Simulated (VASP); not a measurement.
# ZrS (P4/mmm) in VASP: a series of runs

ZrS is run at these levels: PBE; tasks: single point.

Everything below comes from runs of VASP 6.6.1. Logs are shortened: lines on timing, memory, paths and dates and some standing lists are left out, and cuts for length are marked.

## Step 1: The cell of the first run

Symmetry: P4/mmm, No. 123, tetragonal system. Conventional cell: a = 3.067 Å, b = 3.067 Å, c = 3.056 Å, α = 90.00°, β = 90.00°, γ = 90.00°. Within 3.5 Å of Zr (site symmetry 4/mmm) lie 8 S at 2.65 Å and 6 Zr at 3.06 to 3.07 Å. Within 3.5 Å of S (site symmetry 4/mmm) lie 8 Zr at 2.65 Å and 6 S at 3.06 to 3.07 Å.

## Step 2: Single point, PBE

The input, INCAR:

```
SYSTEM = ZrS
PREC = Accurate
ENCUT = 500
EDIFF = 1E-6
ISMEAR = 1
SIGMA = 0.1
LREAL = .False.
LASPH = .True.
NELM = 120
ALGO = Normal
ISIF = 2
LWAVE = .False.
LCHARG = .True.
GGA = PE
LELF = .True.
LVHAR = .True.
NBANDS = 16
GGA_COMPAT = .False.
```

The input, KPOINTS:

```
regular mesh
0
Gamma
  8 8 6
  0 0 0
```

The input, POSCAR:

```
ZrS
1.0
    3.0672624751      0.0000000000      0.0000000000
    0.0000000000      3.0672624751      0.0000000000
    0.0000000000      0.0000000000      3.0563953117
Zr S
1 1
Direct
    0.0000000000      0.0000000000      0.0000000000
    0.5000000000      0.5000000000      0.5000000000
```

Potentials or basis: VASP PAW PBE potentials, release 64 (Zr_sv, S).

On the command line:

```sh
> cat potpaw_PBE.64/Zr_sv/POTCAR potpaw_PBE.64/S/POTCAR > POTCAR
> mpirun -np 1 vasp_std > vasp.out
```

OUTCAR:

```text
SYSTEM = ZrS
   PREC = Accurate
   ENCUT = 500
   EDIFF = 1E-6
   ISMEAR = 1
   LREAL = .False.
   LASPH = .True.
   NELM = 120
   ISIF = 2
   GGA = PE

 ion  position               nearest neighbor table
   1  0.000  0.000  0.000-   2 2.65   2 2.65   2 2.65   2 2.65   2 2.65   2 2.65   2 2.65   2 2.65

   2  0.500  0.500  0.500-   1 2.65   1 2.65   1 2.65   1 2.65   1 2.65   1 2.65   1 2.65   1 2.65

  LATTYP: Found a simple tetragonal cell.
 ALAT       =     3.0672624751
 C/A-ratio  =     0.9964570481

  Lattice vectors:

 A1 = (   3.0672624751,   0.0000000000,   0.0000000000)
 A2 = (   0.0000000000,   3.0672624751,   0.0000000000)
 A3 = (   0.0000000000,   0.0000000000,   3.0563953117)

Analysis of symmetry for initial positions (statically):
=====================================================================
 Subroutine PRICEL returns:
 Original cell was already a primitive cell.

 Routine SETGRP: Setting up the symmetry group for a
 simple tetragonal supercell.

 Subroutine GETGRP returns: Found 16 space group operations
 (whereof 16 operations were pure point group operations)
 out of a pool of 16 trial point group operations.

The static configuration has the point symmetry D_4h.

Analysis of symmetry for dynamics (positions and initial velocities):
=====================================================================
 Subroutine PRICEL returns:
 Original cell was already a primitive cell.

 Routine SETGRP: Setting up the symmetry group for a
 simple tetragonal supercell.

 Subroutine GETGRP returns: Found 16 space group operations
 (whereof 16 operations were pure point group operations)
 out of a pool of 16 trial point group operations.

The dynamic configuration has the point symmetry D_4h.

 Subroutine INISYM returns: Found 16 space group operations
 (whereof 16 operations are pure point group operations),
 and found     1 'primitive' translations

----------------------------------------------------------------------------------------

                                     Primitive cell

  volume of cell :      28.7549

  direct lattice vectors                    reciprocal lattice vectors
     3.067262475  0.000000000  0.000000000     0.326023615  0.000000000  0.000000000
     0.000000000  3.067262475  0.000000000     0.000000000  0.326023615  0.000000000
     0.000000000  0.000000000  3.056395312     0.000000000  0.000000000  0.327182808

  length of vectors
     3.067262475  3.067262475  3.056395312     0.326023615  0.326023615  0.327182808

  position of ions in fractional coordinates (direct lattice)
[... 76 lines left out ...]
   LASPH  =      T    aspherical Exc in radial PAW
   ENCUT  =  500.0 eV  36.75 Ry    6.06 a.u.   5.59  5.59  5.57*2*pi/ulx,y,z
   NELM   =    120;   NELMIN=  2; NELMDL= -5     # of ELM steps
   EDIFF  = 0.1E-05   stopping-criterion for ELM
   LREAL  =      F    real-space projection
   EDIFFG = 0.1E-04   stopping-criterion for IOM
   NSW    =      0    number of steps for IOM
   IBRION =     -1    ionic relax: 0-MD 1-quasi-New 2-CG
   NFREE  =      0    steps in history (QN), initial steepest desc. (CG)
   ISIF   =      2    stress and relaxation
   ISYM   =      2    0-nonsym 1-usesym 2-fastsym
   POTIM  = 0.5000    time-step for ionic-motion
   TEBEG  =    0.0;   TEEND  =   0.0 temperature during run
   PSTRESS=    0.0 pullay stress
   NELECT =      18.0000    total number of electrons
   NUPDOWN=      -1.0000    fix difference up-down
   EMIN   =  10.00;   EMAX   =-10.00  energy-range for DOS
   EFERMI =   0.00;   METHOD = LEGACY
   ISMEAR =     1;   SIGMA  =   0.10  broadening in eV -4-tet -1-fermi 0-gaus
   EFERMI_NEDOS =   21; number of points for ismear=-14 and -15
   IALGO  =     38    algorithm
   IMIX   =      4    mixing-type and parameters
     AMIX     =   0.40;   BMIX     =  1.00
     AMIX_MAG =   1.60;   BMIX_MAG =  1.00
  volume/ion in A,a.u.               =      14.38        97.02
  Fermi-wavevector in a.u.,A,eV,Ry     =   1.400431  2.646432 26.683859  1.961208
  Thomas-Fermi vector in A             =   2.523393
   LORBIT       =      0    0 simple, 1 ext, 2 COOP (PROOUT), +10 PAW based schemes
   GGA     = PE    functional components
   LHFCALC =     F    Hartree Fock is set to
   AEXX    =    0.0000 exact exchange contribution
   IVDW    =     0    specifies the selected vdW correction
   LEPSILON=     F    determine dielectric tensor
   LRPA    =     F    only Hartree local field effects (RPA)
 non-spin polarized calculation
 Methfessel and Paxton  Order N= 1 SIGMA  =   0.10
  energy-cutoff  :      500.00
  volume of cell :       28.75
 maximum number of plane-waves:       743
 NGX is ok and might be reduce to    24
   NGX = 11   NGY = 11   NGZ = 11

 number of electron      17.9999996 magnetization

 Free energy of the ion-electron system (eV)
  ---------------------------------------------------
  ext. energy  EPLUGINS =         0.00000000
  ---------------------------------------------------
  free energy    TOTEN  =       -14.93533663 eV

  energy without entropy =      -14.93471686  energy(sigma->0) =      -14.93513004

 E-fermi :  13.5724     XC(G=0): -12.5652

 val. band max:       13.5455772539   @ k =   0.2500   0.2500   0.5000
 cond. band min:      13.6421445147   @ k =   0.2500   0.0000   0.0000
 fundamental gap:      0.0965672608
 Fermi energy:        13.5723665313

 k-point     1 :       0.0000    0.0000    0.0000
  band No.  band energies     occupation
      1     -35.6439      2.00000
      2     -13.4114      2.00000
      3     -13.4114      2.00000
      4     -13.4083      2.00000
      5      -3.1821      2.00000
      6      10.0493      2.00000
[... 433 lines left out ...]
      3     -13.5291      2.00000
      4     -13.4174      2.00000
      5      -1.0823      2.00000
      6       5.2938      2.00000
[... 8 lines left out ...]
     15      21.6806      0.00000
     16      21.7240      0.00000

 [... further k-points ...]
[... 5 lines left out ...]
  --------------------------------------------------------------------------------------
  -------------------------------------------------------------------------------------
  Total        5.3927407      5.3927407      5.4002434      0.0000000      0.0000000      0.0000000
  in kB      300.4752568    300.4752568    300.8932953      0.0000000      0.0000000      0.0000000
  external PRESSURE =     300.6146029 kB  Pullay stress =       0.0000000 kB

 VOLUME and BASIS-vectors are now :
 -----------------------------------------------------------------------------
  energy-cutoff  :      500.00
  volume of cell :       28.75
      direct lattice vectors                 reciprocal lattice vectors
     3.067262475  0.000000000  0.000000000     0.326023615  0.000000000  0.000000000
     0.000000000  3.067262475  0.000000000     0.000000000  0.326023615  0.000000000
     0.000000000  0.000000000  3.056395312     0.000000000  0.000000000  0.327182808

 POSITION                                       TOTAL-FORCE (eV/Angst)
 -----------------------------------------------------------------------------------
      0.00000      0.00000      0.00000         0.000000      0.000000      0.000000
      1.53363      1.53363      1.52820         0.000000      0.000000      0.000000
 -----------------------------------------------------------------------------------
    total drift:                               -0.000000      0.000000     -0.000000

  FREE ENERGIE OF THE ION-ELECTRON SYSTEM (eV)
  ---------------------------------------------------
  free  energy   TOTEN  =       -14.9353366290 eV

  energy  without entropy=      -14.9347168639  energy(sigma->0) =      -14.93513004
```

Run time: 36 s. Hardware: 1 thread of AMD EPYC 7R43 (Zen 3), shared host; peak memory 0.11 GiB.

What came out:

- Free energy: -14.9353 eV
- Pressure: 30.1 GPa
- Band gap on the k mesh: zero (band 9 reaches 17.60 eV, above the bottom of band 10 at 10.84 eV)

Levels at points of the mesh, in eV from the Fermi level:
| k point | band 5 | band 6 | band 7 | band 8 | band 9 | band 10 | band 11 | band 12 | band 13 | band 14 |
| --- | --- | --- | --- | --- | --- | --- | --- | --- | --- | --- |
| (0.00, 0.00, 0.00) | -16.75 | -3.52 | -3.52 | -2.81 | -2.81 | -2.73 | 2.88 | 2.92 | 2.92 | 4.51 |
| (0.50, 0.00, 0.00) | -14.61 | -9.06 | -4.26 | -4.19 | -1.95 | 3.77 | 3.84 | 4.26 | 5.64 | 5.65 |
| (0.50, 0.50, 0.00) | -14.94 | -6.34 | -6.34 | -2.70 | -1.88 | 0.23 | 0.23 | 1.50 | 5.59 | 7.70 |
| (0.00, 0.00, 0.50) | -14.59 | -9.04 | -4.26 | -4.26 | -1.92 | 3.75 | 3.82 | 4.32 | 5.60 | 5.60 |
| (0.50, 0.00, 0.50) | -14.92 | -6.34 | -6.33 | -2.66 | -1.94 | 0.16 | 0.19 | 1.43 | 5.62 | 7.78 |
| (0.50, 0.50, 0.50) | -13.17 | -8.40 | -8.40 | -8.39 | 4.03 | 4.03 | 4.05 | 5.81 | 5.84 | 6.84 |

## Step 3: Single point, PBE

This run uses another cell than the first one, of 14.99 Å³/atom, 1.042 times its volume.

The input, INCAR:

```
SYSTEM = ZrS
  PREC = Accurate
  ENCUT = 500
  EDIFF = 1E-6
  ISMEAR = 1
  SIGMA = 0.1
  LREAL = .FALSE.
  LASPH = .TRUE.
  NELM = 120
  ALGO = Normal
  ISIF = 2
  LWAVE = .FALSE.
  LCHARG = .FALSE.
  GGA = PE
  NBANDS = 16
  GGA_COMPAT = .FALSE.
```

The input, KPOINTS:

```
regular mesh
0
G
  8 8 6
  0 0 0
```

The input, POSCAR:

```
ZrS
1.0
    3.1096197850      0.0000000000      0.0000000000
    0.0000000000      3.1096197850      0.0000000000
    0.0000000000      0.0000000000      3.0998543271
Zr S
1 1
Direct
    0.0000000000      0.0000000000      0.0000000000
    0.5000000000      0.5000000000      0.5000000000
```

Potentials or basis: VASP PAW PBE potentials, release 64 (Zr_sv, S).

On the command line:

```sh
> cat potpaw_PBE.64/Zr_sv/POTCAR potpaw_PBE.64/S/POTCAR > POTCAR
> mpirun -np 1 vasp_std > vasp.out
```

Wall time 28 s (1 thread of AMD EPYC 7R43 (Zen 3), shared host); peak memory 0.11 GiB.

The run converged. Its results:

```
Free energy            : -15.1253 eV
Pressure               : 20.0 GPa
Band gap on the k mesh : zero (band 9 reaches 16.80 eV, above the bottom of band 10 at 10.20 eV)
```

Levels at points of the mesh, in eV from the Fermi level:
| k point | band 6 | band 7 | band 8 | band 9 | band 10 | band 11 | band 12 | band 13 |
| --- | --- | --- | --- | --- | --- | --- | --- | --- |
| (0.00, 0.00, 0.00) | -3.32 | -3.32 | -2.82 | -2.82 | -2.76 | 2.78 | 2.81 | 2.81 |
| (0.50, 0.00, 0.00) | -8.82 | -4.15 | -4.08 | -1.84 | 3.58 | 3.99 | 4.01 | 5.31 |
| (0.50, 0.50, 0.00) | -6.25 | -6.25 | -2.60 | -1.90 | 0.27 | 0.27 | 1.34 | 5.30 |
| (0.00, 0.00, 0.50) | -8.80 | -4.14 | -4.14 | -1.81 | 3.57 | 3.97 | 4.07 | 5.28 |
| (0.50, 0.00, 0.50) | -6.24 | -6.23 | -2.57 | -1.96 | 0.21 | 0.25 | 1.27 | 5.32 |
| (0.50, 0.50, 0.50) | -8.09 | -8.09 | -8.08 | 3.84 | 3.84 | 3.85 | 5.50 | 5.52 |

## Step 4: Single point, PBE

This run uses another cell than the first one, of 15.75 Å³/atom, 1.095 times its volume.

The input, INCAR:

```
  PREC = Accurate
  ENCUT = 500
  EDIFF = 1E-6
  ISMEAR = 1
  SIGMA = 0.1
  LREAL = F
  LASPH = T
  NELM = 120
  ALGO = Normal
  ISIF = 2
  LWAVE = F
  LCHARG = F
  GGA = PE
  NBANDS = 16
  GGA_COMPAT = F
```

The input, KPOINTS:

```
Automatic mesh
0
Gamma
  8 8 6
```

The input, POSCAR:

```
ZrS
1.0
    3.1609496495      0.0000000000      0.0000000000
    0.0000000000      3.1609496495      0.0000000000
    0.0000000000      0.0000000000      3.1525276229
Zr S
1 1
Direct
    0.0000000000      0.0000000000      0.0000000000
    0.5000000000      0.5000000000      0.5000000000
```

On the command line:

```sh
> cat potpaw_PBE.64/Zr_sv/POTCAR potpaw_PBE.64/S/POTCAR > POTCAR
> mpirun -np 1 vasp_std > vasp.out
```

Wall time 38 s (1 thread of AMD EPYC 7R43 (Zen 3), shared host); peak memory 0.12 GiB.

It converged, with:

* Free energy: -15.2670 eV
* Pressure: 10.0 GPa
* Band gap on the k mesh: zero (band 9 reaches 15.88 eV, above the bottom of band 10 at 9.47 eV)

Levels at points of the mesh, in eV from the Fermi level:
```tsv
k point	band 5	band 6	band 7	band 8	band 9	band 10	band 11	band 12	band 13	band 14
(0.00, 0.00, 0.00)	-16.20	-3.09	-3.08	-2.83	-2.83	-2.77	2.65	2.67	2.67	3.32
(0.50, 0.00, 0.00)	-14.44	-8.53	-4.01	-3.95	-1.72	3.37	3.73	4.16	4.94	4.95
(0.50, 0.50, 0.00)	-14.51	-6.12	-6.12	-2.49	-1.93	0.32	0.32	1.16	4.95	6.94
(0.00, 0.00, 0.50)	-14.43	-8.52	-4.00	-4.00	-1.70	3.36	3.78	4.14	4.91	4.91
(0.50, 0.00, 0.50)	-14.50	-6.11	-6.11	-2.46	-1.97	0.27	0.30	1.11	4.97	6.99
(0.50, 0.50, 0.50)	-13.08	-7.74	-7.74	-7.72	3.64	3.64	3.64	5.14	5.15	5.97
```

## Step 5: Single point, PBE

This run uses another cell than the first one, of 16.76 Å³/atom, 1.166 times its volume.

The input, INCAR:

```
SYSTEM = ZrS
  PREC = Accurate
  ENCUT = 500
  EDIFF = 1E-6
  ISMEAR = 1
  SIGMA = 0.1
  LREAL = .False.
  LASPH = .True.
  NELM = 120
  ALGO = Normal
  ISIF = 2
  LWAVE = .False.
  LCHARG = .False.
  GGA = PE
  NBANDS = 16
  GGA_COMPAT = .False.
```

The input, KPOINTS:

```
regular mesh
0
Gamma
  8 8 6
  0 0 0
```

The input, POSCAR:

```
ZrS
1.0
    3.2268333522      0.0000000000      0.0000000000
    0.0000000000      3.2268333522      0.0000000000
    0.0000000000      0.0000000000      3.2190813683
Zr S
1 1
Direct
    0.0000000000      0.0000000000      0.0000000000
    0.5000000000      0.5000000000      0.5000000000
```

On the command line:

```sh
> cat potpaw_PBE.64/Zr_sv/POTCAR potpaw_PBE.64/S/POTCAR > POTCAR
> mpirun -np 1 vasp_std > vasp.out
```

Wall time 38 s (1 thread of AMD EPYC 7R43 (Zen 3), shared host); peak memory 0.12 GiB.

The run converged. Its results:

```yaml
Free_energy: -15.3279 eV
Pressure: 0.0 GPa
Band_gap_on_the_k_mesh: zero (band 9 reaches 14.79 eV, above the bottom of band 10 at 8.61 eV)
```

Levels at points of the mesh, in eV from the Fermi level:
```csv
k point,band 6,band 7,band 8,band 9,band 10,band 11,band 12,band 13
"(0.00, 0.00, 0.00)",-2.82,-2.81,-2.81,-2.81,-2.77,2.49,2.50,2.50
"(0.50, 0.00, 0.00)",-8.17,-3.84,-3.79,-1.59,3.11,3.40,4.36,4.50
"(0.50, 0.50, 0.00)",-5.93,-5.93,-2.35,-1.94,0.36,0.36,0.96,4.54
"(0.00, 0.00, 0.50)",-8.16,-3.84,-3.84,-1.56,3.11,3.44,4.35,4.48
"(0.50, 0.00, 0.50)",-5.93,-5.92,-2.32,-1.98,0.32,0.35,0.92,4.55
"(0.50, 0.50, 0.50)",-7.31,-7.31,-7.29,3.42,3.42,3.42,4.70,4.71
```

## Step 6: Summary

```csv
cell,gap on the mesh (eV),pressure (GPa)
"a = 3.067, b = 3.067, c = 3.056 Å, 2 atoms",none,30.1
"a = 3.110, b = 3.110, c = 3.100 Å, 2 atoms",none,20.0
"a = 3.161, b = 3.161, c = 3.153 Å, 2 atoms",none,10.0
"a = 3.227, b = 3.227, c = 3.219 Å, 2 atoms",none,0.0
```

Alike in all rows: task single point; level PBE; potentials or basis VASP PAW PBE potentials, release 64 (Zr_sv, S); no spin polarisation; k mesh 8 × 8 × 6; cutoff (eV) 500; smearing methfessel-paxton 0.1 eV.

Total energies depend on the potentials used, so only differences within one code and one set of settings carry meaning.
